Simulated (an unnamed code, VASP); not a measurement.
# TiSi: VASP beside the unnamed code

```
CELL_PARAMETERS angstrom
2.47177 0.00000 0.00000
0.00000 2.47177 0.00000
0.00000 0.00000 2.47177
ATOMIC_POSITIONS crystal
Ti 0.00000 0.00000 0.00000
Si 0.50000 0.50000 0.50000
```

Alike in both runs: task single point; functional LDA; k mesh 14 × 14 × 14; occupations fermi-dirac, width 0.05 eV; no spin polarisation.

|  | VASP | unnamed code |
| --- | --- | --- |
| version | VASP 6.6.1 | unnamed code |
| potentials or method | VASP PAW LDA potentials, release 64 (Ti_sv, Si), cutoff 500 eV | all-electron LAPW, scalar-relativistic |

The unnamed code gave:

```
gap on the k mesh at the Fermi level (eV) : none
pressure (GPa)                            : 301.6
```

Problem. What did VASP give for the same quantities?

Solution. gap on the k mesh at the Fermi level (eV): none; pressure (GPa): 300.4.

LDA's correlation is that of Perdew and Zunger in VASP and of Perdew and Wang (1992) in the unnamed code. A gap of «none» marks a metal or a gap that the smearing closes. Both programs put the cell under a high pressure, so it lies far from rest at this level. The unnamed code ran all-electron here, and VASP with PAW potentials.

Cost of the runs:

|  | VASP | unnamed code |
| --- | --- | --- |
| wall time | not given | 13 s |
| run on | 1 core | 1 thread |
| processor | Intel Xeon 8481C | Arm Neoverse V2 |
| launch command | `mpirun -np 1 vasp_std > vasp.out` | `dft run input.yaml --threads 1 --pin off --max-ram 2048MiB --backend cpu --events-out ev --progress --plain --runs-dir out` |

Each run was timed once on a shared host, so it is rough. A time includes anything else that the run computed. The unnamed code was a development build. These times show the scale of the cost.
